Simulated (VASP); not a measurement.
Wanted: the native input for a VASP 6.6.1 run.

```
Task                   : single point
Functional             : PBE
Potentials or basis    : VASP PAW PBE potentials, release 64 (Zr_sv, C)
Cutoff                 : 520 eV
k mesh                 : 15 × 15 × 8
Occupations            : gaussian, width 0.1 eV
Spin                   : no spin polarisation
Dipole correction      : no
Further INCAR settings : ALGO = Normal; EDIFF = 1e-06; NBANDS = 24
```

The structure of ZrC lies in POSCAR:

```
ZrC
1.0
    3.3516603404      0.0000000000      0.0000000000
   -1.6758301702      2.9026229996      0.0000000000
    0.0000000000      0.0000000000      5.3072985728
Zr C
2 2
Direct
    0.3333333300      0.6666666700      0.2901001718
    0.6666666700      0.3333333300      0.7098998282
    0.0000000000      0.0000000000      0.0000000000
    0.0000000000      0.0000000000      0.5000000000
```

This cell differs from its parent crystal: strained and its atoms moved.

These files were run (other wordings do the same):

INCAR

```
SYSTEM = ZrC
  PREC = Accurate
  ENCUT = 520
  EDIFF = 1E-6
  ISMEAR = 0
  SIGMA = 0.1
  LREAL = .FALSE.
  LASPH = .TRUE.
  NELM = 80
  ALGO = Normal
  ISIF = 2
  LWAVE = .FALSE.
  LCHARG = .FALSE.
  GGA = PE
  NBANDS = 24
```

KPOINTS

```
Automatic mesh
0
G
  15 15 8
  0 0 0
```

Potentials or basis: VASP PAW PBE potentials, release 64 (Zr_sv, C).

The run is started by

```sh
$ cat potpaw_PBE.64/Zr_sv/POTCAR potpaw_PBE.64/C/POTCAR > POTCAR
$ mpirun -np 1 vasp_std > vasp.out
```

Results of the run:

```json
{
  "Pressure": "11.5 GPa",
  "Largest force": "6.636 eV/Å",
  "Band gap on the k mesh": "zero (bands 16 and 17 overlap by 1.04 eV)"
}
```

Caveat: the cell differs from its parent crystal (strained and its atoms moved); the stress differs along the axes, from 6 to 14 GPa; forces of over 1 eV/Å act on the atoms, so gaps and moduli don't describe the material at rest.

It took 4.7 min on 1 thread of Intel(R) Xeon(R) Platinum 8259CL CPU @ 2.50GHz (Skylake/Cascade Lake), on a shared host, peak memory 0.32 GiB.
